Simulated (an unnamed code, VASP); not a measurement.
**Two plane-wave programs on BaHfO3**

```
Ba Hf O
1.0
     4.19875    0.00000    0.00000
     0.00000    4.19875    0.00000
     0.00000    0.00000    4.21728
Ba Hf O
1 1 3
Direct
  0.50000 0.50000 0.43834
  0.00000 0.00000 0.93822
  0.50000 0.00000 0.93775
  0.00000 0.50000 0.93775
  0.00000 0.00000 0.43794
```

Change from the starting cell: species swapped into the VPbO3 type (P4mm, No. 99).

Alike in both runs: functional PBE; k mesh 3 × 3 × 3; occupations gaussian, width 0.15 eV; no spin polarisation.

The unnamed code relaxed the structure, and its values are those at the end. VASP's run is a single point on that final structure, the one shown.

```csv
,VASP,unnamed code
version,VASP 6.6.1,unnamed code
potentials or method,"VASP PAW PBE potentials, release 64 (Ba_sv, Hf_pv, O)","scalar-relativistic, plane waves, PAW"
plane-wave cutoff (eV),600,420
valence electrons in the cell,38,54
```

|  | VASP | unnamed code | unnamed code less VASP |
| --- | --- | --- | --- |
| gap on the k mesh at the Fermi level (eV) | 3.74 | 3.72 | -0.018 |
| least direct gap on the mesh (eV) | 3.74 | 3.72 | -0.018 |
| pressure (GPa) | -0.4 | 0.3 | +0.73 |

VASP's potentials hold 38 valence electrons a cell and the unnamed code's 54, so a difference there can come from the potentials and not from the codes.

The k mesh is coarse, so the values compare programs but aren't converged. Neither program's run includes spin-orbit coupling.

Time and hardware:

|  | unnamed code | VASP |
| --- | --- | --- |
| wall time | 27 s | not given |
| run on | 1 thread | 1 core |
| processor | Intel Xeon Platinum 8259CL (Skylake/Cascade Lake) | AMD EPYC 7R43 (Zen 3) |
| launch command | `dft run input.yaml --threads 1 --pin off --max-ram 2560MiB --backend cpu --events-out ev --progress --plain --runs-dir out` | `mpirun -np 1 vasp_std > vasp.out` |

Each run was timed once on a host shared with other jobs, which can slow it. The unnamed code's time covers its whole relaxation, of 9 steps. The unnamed code was a development build. These times show the scale of the cost.
